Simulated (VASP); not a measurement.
Runs of VASP 6.6.1 on AlAs. The structure is that of space group F-43m (No. 216), or close to it. The cells are those of the table. 

| task | level | cell | k mesh | cutoff (eV) | smearing | dipole correction | grid for exact exchange (PRECFOCK) | share of exact exchange | screening parameter | tolerance level | gap on the mesh (eV) | pressure (GPa) |
| --- | --- | --- | --- | --- | --- | --- | --- | --- | --- | --- | --- | --- |
| single point | HSE06 | a = 4.003 Å, angles 60.0°, 2 atoms | 6 × 6 × 6 | 400 | fermi-dirac 0.05 eV | no | Normal | 0.25 | 0.2079 1/Å | - | (b) | 0.6 |
| single point | PBEsol+D3(BJ) | a = 3.976 Å, angles 60.0°, 2 atoms | 8 × 8 × 8 | 500 | fermi-dirac 0.05 eV | no | - | - | - | - | (a) | 0.3 |
| single point | PBE | a = 4.003 Å, angles 60.0°, 2 atoms | 5 × 5 × 5 | 500 | fermi-dirac 0.04 eV | no | - | - | - | - | 1.64 | 2.8 |
| single point | PBE | a = 4.003 Å, angles 60.0°, 2 atoms | 8 × 8 × 8 | 500 | gaussian 0.02 eV | no | - | - | - | - | 1.43 | 2.8 |
| band structure | TB-mBJ | a = 4.003 Å, angles 60.0°, 2 atoms | 11 × 11 × 11 | 480 | gaussian 0.03 eV | - | - | - | - | tight | 2.20 | - |
| single point | PBE | a = 4.003 Å, angles 60.0°, 2 atoms | 8 × 8 × 8 | 500 | gaussian 0.025 eV | no | - | - | - | - | 1.43 | 2.8 |
| single point | PBE | a = 4.003 Å, angles 60.0°, 2 atoms | 8 × 8 × 8 | 500 | gaussian 0.014 eV | no | - | - | - | - | 1.43 | 2.8 |

Alike in all rows: no spin polarisation.

Problem. Estimate the missing entries.

Solution. (a) 1.28; (b) 2.09.

Caveats: the PAW data sets were made with another functional, which shifts forces and pressure a little (at least some runs); an odd mesh through Γ misses points on the zone boundary, where band edges can lie (at least some runs).

A k mesh can miss the band edges, and the runs leave out spin-orbit coupling on As.

Wall time of the runs with 2 atoms in the input: PBEsol+D3(BJ) single point, 10 s; PBE single point (3 runs), 5.3 to 11 s each; TB-mBJ band structure, 2.7 min; HSE06 single point, 5.3 min. They ran on one MPI rank of Intel Xeon 6975P-C (Granite Rapids) or Intel Xeon Platinum 8488C (Sapphire Rapids). Launch command: `mpirun -np 1 vasp_std > vasp.out`. This isn't a like-for-like benchmark. The hosts were shared with other jobs, which can slow a run.
